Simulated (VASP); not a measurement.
# TaBi (F-43m) in VASP: further runs

Runs on TaBi. Level: PBE. Tasks: single point.

Program: VASP 6.6.1. These are calculated values, not measurements. Logs are shortened: lines on timing, memory, paths and dates and some standing lists are left out, and cuts for length are marked.

## 1. The cell of the first run

Symmetry: F-43m, No. 216, cubic system. Conventional cell: a = 6.461 Å, b = 6.461 Å, c = 6.461 Å, α = 90.00°, β = 90.00°, γ = 90.00°. Ta (site symmetry -43m) has 4 Bi at 2.80 Å within 3.7 Å. Within 3.7 Å of Bi (site symmetry -43m) lie 4 Ta at 2.80 Å.

## 2. Single point, PBE

Input file INCAR:

```
ALGO = Normal
EDIFF = 1E-6
ENCUT = 520
GGA = PE
ISIF = 2
ISMEAR = 0
LASPH = True
LCHARG = True
LELF = True
LREAL = False
LVHAR = True
LWAVE = False
NBANDS = 20
NELM = 80
PREC = Accurate
SIGMA = 0.1
```

Input file KPOINTS:

```
k-points
0
Gamma
  15 15 15
```

Input file POSCAR:

```
TaBi
1.0
    0.0000000000      3.2304824722      3.2304824722
    3.2304824722      0.0000000000      3.2304824722
    3.2304824722      3.2304824722      0.0000000000
Ta Bi
1 1
Direct
    0.0000000000      0.0000000000      0.0000000000
    0.2500000000      0.2500000000      0.2500000000
```

Potentials or basis: VASP PAW PBE potentials, release 64 (Ta_pv, Bi_d).

Command:

```bash
$ cat potpaw_PBE.64/Ta_pv/POTCAR potpaw_PBE.64/Bi_d/POTCAR > POTCAR
$ mpirun -np 1 vasp_std > vasp.out
```

OUTCAR:

```text
EDIFF = 1E-6
   ENCUT = 520
   GGA = PE
   ISIF = 2
   ISMEAR = 0
   LASPH = True
   LREAL = False
   NELM = 80
   PREC = Accurate

 ion  position               nearest neighbor table
   1  0.000  0.000  0.000-   2 2.80   2 2.80   2 2.80   2 2.80
   2  0.250  0.250  0.250-   1 2.80   1 2.80   1 2.80   1 2.80

  LATTYP: Found a face centered cubic cell.
 ALAT       =     6.4609649444

  Lattice vectors:

 A1 = (   0.0000000000,   3.2304824722,   3.2304824722)
 A2 = (   3.2304824722,   0.0000000000,   3.2304824722)
 A3 = (   3.2304824722,   3.2304824722,   0.0000000000)

Analysis of symmetry for initial positions (statically):
=====================================================================
 Subroutine PRICEL returns:
 Original cell was already a primitive cell.

 Routine SETGRP: Setting up the symmetry group for a
 face centered cubic supercell.

 Subroutine GETGRP returns: Found 24 space group operations
 (whereof 24 operations were pure point group operations)
 out of a pool of 48 trial point group operations.

The static configuration has the point symmetry T_d .

Analysis of symmetry for dynamics (positions and initial velocities):
=====================================================================
 Subroutine PRICEL returns:
 Original cell was already a primitive cell.

 Routine SETGRP: Setting up the symmetry group for a
 face centered cubic supercell.

 Subroutine GETGRP returns: Found 24 space group operations
 (whereof 24 operations were pure point group operations)
 out of a pool of 48 trial point group operations.

The dynamic configuration has the point symmetry T_d .

 Subroutine INISYM returns: Found 24 space group operations
 (whereof 24 operations are pure point group operations),
 and found     1 'primitive' translations

----------------------------------------------------------------------------------------

                                     Primitive cell

  volume of cell :      67.4267

  direct lattice vectors                    reciprocal lattice vectors
     0.000000000  3.230482472  3.230482472    -0.154775642  0.154775642  0.154775642
     3.230482472  0.000000000  3.230482472     0.154775642 -0.154775642  0.154775642
     3.230482472  3.230482472  0.000000000     0.154775642  0.154775642 -0.154775642

  length of vectors
     4.568592125  4.568592125  4.568592125     0.268079276  0.268079276  0.268079276

  position of ions in fractional coordinates (direct lattice)
     0.000000000  0.000000000  0.000000000
     0.250000000  0.250000000  0.250000000

  ion indices of the primitive-cell ions
   primitive index   ion index
                 1           1
                 2           2

----------------------------------------------------------------------------------------

 KPOINTS: k-points

Automatic generation of k-mesh.
 Grid dimensions read from file:
 generate k-points for:   15   15   15

 Generating k-lattice:

  Cartesian coordinates                     Fractional coordinates (reciprocal lattice)
    -0.010318376  0.010318376  0.010318376     0.066666667  0.000000000  0.000000000
     0.010318376 -0.010318376  0.010318376     0.000000000  0.066666667  0.000000000
     0.010318376  0.010318376 -0.010318376     0.000000000  0.000000000  0.066666667

  Length of vectors
     0.017871952  0.017871952  0.017871952

  Shift w.r.t. Gamma in fractional coordinates (k-lattice)
     0.000000000  0.000000000  0.000000000

 Subroutine IBZKPT returns following result:
 ===========================================

 Found    120 irreducible k-points:

 Following reciprocal coordinates:
            Coordinates               Weight
  0.000000  0.000000  0.000000      1.000000
  0.066667  0.000000  0.000000      8.000000
  0.133333  0.000000  0.000000      8.000000
  0.200000  0.000000  0.000000      8.000000
  0.266667  0.000000  0.000000      8.000000
  0.333333  0.000000  0.000000      8.000000
[... 16 lines left out ...]
  0.133333  0.133333  0.000000      6.000000
  0.200000  0.133333  0.000000     24.000000
 [... further k-points ...]
   k-points           NKPTS =    120   k-points in BZ     NKDIM =    120   number of bands    NBANDS=     20
   number of dos      NEDOS =    301   number of ions     NIONS =      2
   total plane-waves  NPLWV =  46656
   dimension x,y,z NGX =    36 NGY =   36 NGZ =   36
   dimension x,y,z NGXF=    72 NGYF=   72 NGZF=   72
   ions per type =               1   1
   NGX,Y,Z   is equivalent  to a cutoff of  13.10, 13.10, 13.10 a.u.
   NGXF,Y,Z  is equivalent  to a cutoff of  26.20, 26.20, 26.20 a.u.
 SYSTEM =  unknown system
   PREC   = accura    normal or accurate (medium, high low for compatibility)
   ISTART =      0    job   : 0-new  1-cont  2-samecut
   ICHARG =      2    charge: 1-file 2-atom 10-const
   ISPIN  =      1    spin polarized calculation?
   LNONCOLLINEAR =      F non collinear calculations
   LSORBIT =      F    spin-orbit coupling
   LASPH  =      T    aspherical Exc in radial PAW
   ENCUT  =  520.0 eV  38.22 Ry    6.18 a.u.   8.49  8.49  8.49*2*pi/ulx,y,z
   NELM   =     80;   NELMIN=  2; NELMDL= -5     # of ELM steps
   EDIFF  = 0.1E-05   stopping-criterion for ELM
   LREAL  =      F    real-space projection
   EDIFFG = 0.1E-04   stopping-criterion for IOM
   NSW    =      0    number of steps for IOM
   IBRION =     -1    ionic relax: 0-MD 1-quasi-New 2-CG
   NFREE  =      0    steps in history (QN), initial steepest desc. (CG)
   ISIF   =      2    stress and relaxation
   ISYM   =      2    0-nonsym 1-usesym 2-fastsym
   POTIM  = 0.5000    time-step for ionic-motion
   TEBEG  =    0.0;   TEEND  =   0.0 temperature during run
   PSTRESS=    0.0 pullay stress
   NELECT =      26.0000    total number of electrons
   NUPDOWN=      -1.0000    fix difference up-down
   EMIN   =  10.00;   EMAX   =-10.00  energy-range for DOS
   EFERMI =   0.00;   METHOD = LEGACY
   ISMEAR =     0;   SIGMA  =   0.10  broadening in eV -4-tet -1-fermi 0-gaus
   EFERMI_NEDOS =   21; number of points for ismear=-14 and -15
   IALGO  =     38    algorithm
   IMIX   =      4    mixing-type and parameters
     AMIX     =   0.40;   BMIX     =  1.00
     AMIX_MAG =   1.60;   BMIX_MAG =  1.00
  volume/ion in A,a.u.               =      33.71       227.51
  Fermi-wavevector in a.u.,A,eV,Ry     =   1.191576  2.251753 19.318291  1.419854
  Thomas-Fermi vector in A             =   2.327635
   LORBIT       =      0    0 simple, 1 ext, 2 COOP (PROOUT), +10 PAW based schemes
   GGA     = PE    functional components
   LHFCALC =     F    Hartree Fock is set to
   AEXX    =    0.0000 exact exchange contribution
   IVDW    =     0    specifies the selected vdW correction
   LEPSILON=     F    determine dielectric tensor
   LRPA    =     F    only Hartree local field effects (RPA)
 non-spin polarized calculation
 Gauss-broadening in eV      SIGMA  =   0.10
  energy-cutoff  :      520.00
  volume of cell :       67.43
 maximum number of plane-waves:      1837
 NGX is ok and might be reduce to    36

 number of electron      26.0000001 magnetization

 Free energy of the ion-electron system (eV)
  ---------------------------------------------------
  ext. energy  EPLUGINS =         0.00000000
  ---------------------------------------------------
  free energy    TOTEN  =       -12.45675622 eV

  energy without entropy =      -12.43419067  energy(sigma->0) =      -12.44547344

 E-fermi :   4.3567     XC(G=0):  -9.4111

 val. band max:        4.3452674126   @ k =  -0.3333   0.2667   0.0000
 cond. band min:       4.3700609535   @ k =   0.2000   0.0000   0.0000
 fundamental gap:      0.0247935409
 Fermi energy:         4.3567448323

 k-point     1 :       0.0000    0.0000    0.0000
  band No.  band energies     occupation
      1     -31.0456      2.00000
      2     -31.0456      2.00000
      3     -31.0456      2.00000
      4     -18.1736      2.00000
      5     -18.1736      2.00000
      6     -18.1736      2.00000
[... 12 lines left out ...]
     19      10.2809      0.00000
     20      10.2809      0.00000

 k-point     2 :       0.0667    0.0000    0.0000
  band No.  band energies     occupation
      1     -31.0459      2.00000
      2     -31.0456      2.00000
      3     -31.0456      2.00000
      4     -18.1745      2.00000
      5     -18.1738      2.00000
      6     -18.1738      2.00000
[... 12 lines left out ...]
     19      10.3623      0.00000
     20      10.4389      0.00000

 k-point     3 :       0.1333    0.0000    0.0000
  band No.  band energies     occupation
      1     -31.0466      2.00000
      2     -31.0457      2.00000
      3     -31.0457      2.00000
      4     -18.1772      2.00000
      5     -18.1743      2.00000
      6     -18.1743      2.00000
[... 12 lines left out ...]
     19      10.3916      0.00000
     20      10.7678      0.00000

 k-point     4 :       0.2000    0.0000    0.0000
  band No.  band energies     occupation
      1     -31.0477      2.00000
      2     -31.0457      2.00000
      3     -31.0457      2.00000
      4     -18.1811      2.00000
      5     -18.1750      2.00000
      6     -18.1750      2.00000
[... 12 lines left out ...]
     19      10.4608      0.00000
     20      11.1539      0.00000

 k-point     5 :       0.2667    0.0000    0.0000
  band No.  band energies     occupation
      1     -31.0490      2.00000
      2     -31.0458      2.00000
      3     -31.0458      2.00000
      4     -18.1856      2.00000
      5     -18.1756      2.00000
      6     -18.1756      2.00000
[... 12 lines left out ...]
     19      10.6980      0.00000
     20      11.5388      0.00000

 k-point     6 :       0.3333    0.0000    0.0000
  band No.  band energies     occupation
      1     -31.0502      2.00000
      2     -31.0458      2.00000
      3     -31.0458      2.00000
      4     -18.1900      2.00000
      5     -18.1761      2.00000
      6     -18.1761      2.00000
[... 12 lines left out ...]
     19      11.1121      0.00000
     20      11.8663      0.00000

 k-point     7 :       0.4000    0.0000    0.0000
  band No.  band energies     occupation
      1     -31.0511      2.00000
      2     -31.0459      2.00000
      3     -31.0459      2.00000
      4     -18.1934      2.00000
      5     -18.1764      2.00000
      6     -18.1764      2.00000
[... 12 lines left out ...]
     19      11.5165      0.00000
     20      12.0943      0.00000
[... 277 lines left out ...]
 k-point    20 :      -0.2000    0.0667    0.0000
  band No.  band energies     occupation
      1     -31.0482      2.00000
      2     -31.0459      2.00000
      3     -31.0457      2.00000
      4     -18.1829      2.00000
      5     -18.1756      2.00000
      6     -18.1753      2.00000
[... 12 lines left out ...]
     19      10.4880      0.00000
     20      11.1951      0.00000

 k-point    21 :      -0.1333    0.0667    0.0000
  band No.  band energies     occupation
      1     -31.0471      2.00000
      2     -31.0458      2.00000
      3     -31.0457      2.00000
      4     -18.1790      2.00000
      5     -18.1749      2.00000
      6     -18.1746      2.00000
[... 12 lines left out ...]
     19      10.4272      0.00000
     20      10.7604      0.00000

 k-point    22 :      -0.0667    0.0667    0.0000
  band No.  band energies     occupation
      1     -31.0463      2.00000
      2     -31.0457      2.00000
      3     -31.0456      2.00000
      4     -18.1760      2.00000
      5     -18.1742      2.00000
      6     -18.1740      2.00000
[... 12 lines left out ...]
     19      10.3874      0.00000
     20      10.4428      0.00000

 k-point    23 :       0.1333    0.1333    0.0000
  band No.  band energies     occupation
      1     -31.0468      2.00000
      2     -31.0458      2.00000
      3     -31.0458      2.00000
      4     -18.1789      2.00000
      5     -18.1742      2.00000
      6     -18.1742      2.00000
[... 12 lines left out ...]
     19       9.7405      0.00000
     20      11.2759      0.00000

 k-point    24 :       0.2000    0.1333    0.0000
  band No.  band energies     occupation
      1     -31.0476      2.00000
      2     -31.0458      2.00000
      3     -31.0458      2.00000
      4     -18.1817      2.00000
      5     -18.1749      2.00000
      6     -18.1747      2.00000
[... 12 lines left out ...]
     19       9.8338      0.00000
     20      11.3906      0.00000

 [... further k-points ...]
[... 5 lines left out ...]
  --------------------------------------------------------------------------------------
  -------------------------------------------------------------------------------------
  Total       -0.0026337     -0.0026337     -0.0026337     -0.0000000     -0.0000000      0.0000000
  in kB       -0.0625822     -0.0625822     -0.0625822     -0.0000000     -0.0000000      0.0000000
  external PRESSURE =      -0.0625822 kB  Pullay stress =       0.0000000 kB

 VOLUME and BASIS-vectors are now :
 -----------------------------------------------------------------------------
  energy-cutoff  :      520.00
  volume of cell :       67.43
      direct lattice vectors                 reciprocal lattice vectors
     0.000000000  3.230482472  3.230482472    -0.154775642  0.154775642  0.154775642
     3.230482472  0.000000000  3.230482472     0.154775642 -0.154775642  0.154775642
     3.230482472  3.230482472  0.000000000     0.154775642  0.154775642 -0.154775642

 POSITION                                       TOTAL-FORCE (eV/Angst)
 -----------------------------------------------------------------------------------
      0.00000      0.00000      0.00000         0.000000     -0.000000     -0.000000
      1.61524      1.61524      1.61524        -0.000000      0.000000      0.000000
 -----------------------------------------------------------------------------------
    total drift:                                0.000000      0.000000      0.000000

  FREE ENERGIE OF THE ION-ELECTRON SYSTEM (eV)
  ---------------------------------------------------
  free  energy   TOTEN  =       -12.4567562162 eV

  energy  without entropy=      -12.4341906715  energy(sigma->0) =      -12.44547344
```

It took 4.4 min on 1 thread of AMD EPYC 7R43 (Zen 3), shared host; peak memory 0.29 GiB.

What came out:

```yaml
Free_energy: -12.4568 eV
Pressure: 0.0 GPa
Band_gap_on_the_k_mesh: zero (bands 13 and 14 overlap by 0.26 eV)
```

Caveat: spin-orbit coupling is left out, which moves the levels of the heavy elements.

## 3. Single point, PBE (26.34 Å³/atom)

This run uses another cell than the first one, of 26.34 Å³/atom.

Input file INCAR:

```
PREC     = Accurate       # precision mode
ENCUT    = 500            # plane-wave cutoff, eV
EDIFF    = 1E-6           # SCF threshold, eV
ISMEAR   = 0              # smearing method
SIGMA    = 0.05           # smearing width, eV
LREAL    = F              # projectors in reciprocal space
LASPH    = T              # aspherical terms in the spheres
NELM     = 120            # most SCF steps
ALGO     = Normal         # electronic algorithm
ISIF     = 2              # what is computed and relaxed
LWAVE    = F              # write WAVECAR
LCHARG   = F              # write CHGCAR
GGA      = PE             # functional
NBANDS   = 20             # bands
GGA_COMPAT= F
```

Input file KPOINTS:

```
Automatic mesh
0
Gamma
  10 10 10
```

Input file POSCAR:

```
TaBi
1.0
    0.0000000000      2.9754439938      2.9754439938
    2.9754439938      0.0000000000      2.9754439938
    2.9754439938      2.9754439938      0.0000000000
Ta Bi
1 1
Direct
    0.0000000000      0.0000000000      0.0000000000
    0.2500000000      0.2500000000      0.2500000000
```

Potentials or basis: VASP PAW PBE potentials, release 64 (Ta_pv, Bi_d).

Command:

```bash
$ cat potpaw_PBE.64/Ta_pv/POTCAR potpaw_PBE.64/Bi_d/POTCAR > POTCAR
$ mpirun -np 1 vasp_std > vasp.out
```

Run time: 34 s. Hardware: 1 thread of Intel Xeon 8481C, shared host; peak memory 0.2 GiB.

The run converged. Its results:

```yaml
Free_energy: -11.4655 eV
Pressure: 26.7 GPa
Band_gap_on_the_k_mesh: zero (bands 13 and 14 overlap by 0.34 eV)
```

Levels at points of the mesh, in eV from the Fermi level:
```tsv
k point	band 9	band 10	band 11	band 12	band 13	band 14	band 15	band 16	band 17	band 18
(0.00, 0.00, 0.00)	-13.04	-3.35	-3.35	-3.35	0.05	0.05	2.07	6.46	6.46	6.46
(0.50, 0.00, 0.00)	-11.85	-5.09	-2.97	-2.97	0.20	0.28	0.28	3.46	3.46	3.85
(0.50, 0.50, 0.00)	-11.40	-5.56	-1.96	-1.96	-1.35	0.16	0.29	1.10	1.10	6.93
```

Caveat: the cell stands under pressure; spin-orbit coupling is left out, which moves the levels of the heavy elements.

The gap in the log of VASP goes by the Fermi energy; the results here count the filled bands.